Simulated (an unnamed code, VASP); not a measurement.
**Sn2F in VASP and in the unnamed code**

File INCAR:

```
PREC = Accurate
ENCUT = 520
EDIFF = 1E-6
ISMEAR = 0
SIGMA = 0.1
LREAL = F
LASPH = T
NELM = 100
ALGO = Normal
ISIF = 2
LWAVE = F
LCHARG = T
GGA = PE
LELF = T
LVHAR = T
NBANDS = 24
```

Contents of KPOINTS:

```
regular mesh
0
Gamma
  6 6 4
```

Contents of POSCAR:

```
Sn2F
1.0
    4.2717483400      0.0000000000      0.0000000000
   -2.1358741700      3.6994425900      0.0000000000
    0.0000000000      0.0000000000      4.5555533300
Sn F
2 1
Direct
    0.6666666700      0.3333333300      0.5000000000
    0.3333333300      0.6666666700      0.5000000000
    0.0000000000      0.0000000000      0.0000000000
```

Input for the unnamed code:

```yaml
crystal:
  lattice:
    - [4.27174834, 0.0, 0.0]
    - [-2.13587417, 3.69944259, 0.0]
    - [0.0, 0.0, 4.55555333]
  atoms:
    - { symbol: Sn, position: [0.66666667, 0.33333333, 0.5] }
    - { symbol: Sn, position: [0.33333333, 0.66666667, 0.5] }
    - { symbol: F, position: [0.0, 0.0, 0.0] }
basis:
  ecutwfc: 420
kpoints:
  mp_grid: { grid: [6, 6, 4] }
hamiltonian:
  xc: pbe
scf:
  occupations: { method: gaussian, width: 0.1 }
  lower_state_search: "off"
output:
  forces: true
  stress: true
  eigenvalues: true
```

Change from the starting cell: species swapped into the EuGa2 type (P6/mmm, No. 191).

Alike in both runs: task single point; functional PBE; k mesh 6 × 6 × 4; occupations gaussian, width 0.1 eV; no spin polarisation.

```csv
,VASP,unnamed code
version,VASP 6.6.1,unnamed code
potentials or method,"VASP PAW PBE potentials, release 64 (Sn_d, F)","scalar-relativistic, plane waves, PAW"
plane-wave cutoff (eV),520,420
valence electrons in the cell,35,35
```

VASP gave:

* gap on the k mesh at the Fermi level (eV): none
* pressure (GPa): 16.4
* traceless stress, the component that is largest in VASP (GPa): -21.23

Q: What did the unnamed code give for the same quantities?

A: gap on the k mesh at the Fermi level (eV): none; pressure (GPa): 16.5; traceless stress, the component that is largest in VASP (GPa): -21.30.

A gap of «none» marks a metal or a gap that the smearing closes.

Time and hardware:

- unnamed code: 2.7 s of wall time on 1 thread of an Arm Neoverse V1, started by `dft run input.yaml --threads 1 --pin off --max-ram 2560MiB --backend cpu --events-out ev --progress --plain --runs-dir out`.

Each time is that of a single run on a host shared with other jobs, which can slow it. A run may also have computed things that aren't shown. The unnamed code was a development build.
